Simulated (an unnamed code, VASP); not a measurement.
**Two plane-wave programs on ScAuSe2**

File INCAR:

```
PREC = Accurate ; ENCUT = 600
EDIFF = 1E-6 ; ISMEAR = 0
SIGMA = 0.01 ; LREAL = False
LASPH = True ; NELM = 100
ALGO = Normal ; ISIF = 3
LWAVE = False ; LCHARG = False
GGA = PS ; IBRION = 2
NSW = 80 ; EDIFFG = -0.001
```

Contents of KPOINTS:

```
Automatic mesh
0
Gamma
  12 12 12
```

POSCAR

```
ScAuSe2
1.0
    1.9901354393      1.1490052316      6.1055489258
   -1.9901354393      1.1490052316      6.1055489258
    0.0000000000     -2.2980104632      6.1055489258
Sc Se Au
1 2 1
Direct
    0.5000000000      0.5000000000      0.5000000000
    0.2471564593      0.2471564593      0.2471564593
    0.7528435407      0.7528435407      0.7528435407
    0.0000000000      0.0000000000      0.0000000000
```

Input for the unnamed code:

```yaml
crystal:
  lattice:
    - [1.9901354393, 1.1490052316, 6.1055489258]
    - [-1.9901354393, 1.1490052316, 6.1055489258]
    - [0.0, -2.2980104632, 6.1055489258]
  atoms:
    - { symbol: Sc, position: [0.5, 0.5, 0.5] }
    - { symbol: Se, position: [0.2471564593, 0.2471564593, 0.2471564593] }
    - { symbol: Se, position: [0.7528435407, 0.7528435407, 0.7528435407] }
    - { symbol: Au, position: [0.0, 0.0, 0.0] }
basis:
  ecutwfc: 420
kpoints:
  mp_grid: { grid: [12, 12, 12] }
hamiltonian:
  xc: pbesol
scf:
  occupations: { method: fixed }
output:
  forces: true
  stress: true
  eigenvalues: true
relax:
  adjacent_minimum: "off"
  f_tol: 0.001
  max_steps: 60
  cell: { stress_tol: 0.01 }
```

Alike in both runs: task relaxation of cell and atoms; functional PBEsol; k mesh 12 × 12 × 12; no spin polarisation.

|  | VASP | unnamed code |
| --- | --- | --- |
| version | VASP 6.6.1 | unnamed code |
| potentials or method | VASP PAW PBE potentials, release 64 (Sc_sv, Se, Au), cutoff 600 eV | scalar-relativistic, plane waves, PAW |
| occupations | gaussian, width 0.01 eV | fixed |
| valence electrons in the cell | 34 | 62 |

```tsv
	VASP	unnamed code	unnamed code less VASP
gap on the k mesh at the Fermi level, each at its own relaxed structure (eV)	0.39	0.41	+0.014
relaxed volume (Å³/atom)	20.98	20.94	-0.036
relaxed cell length with the largest relative difference (Å)	6.530	6.527	-0.0031
```

VASP's potentials were made for PBE, not for PBEsol. VASP's potentials hold 34 valence electrons a cell and the unnamed code's 62, so a difference there can come from the potentials and not from the codes.

Spin-orbit coupling is off throughout.
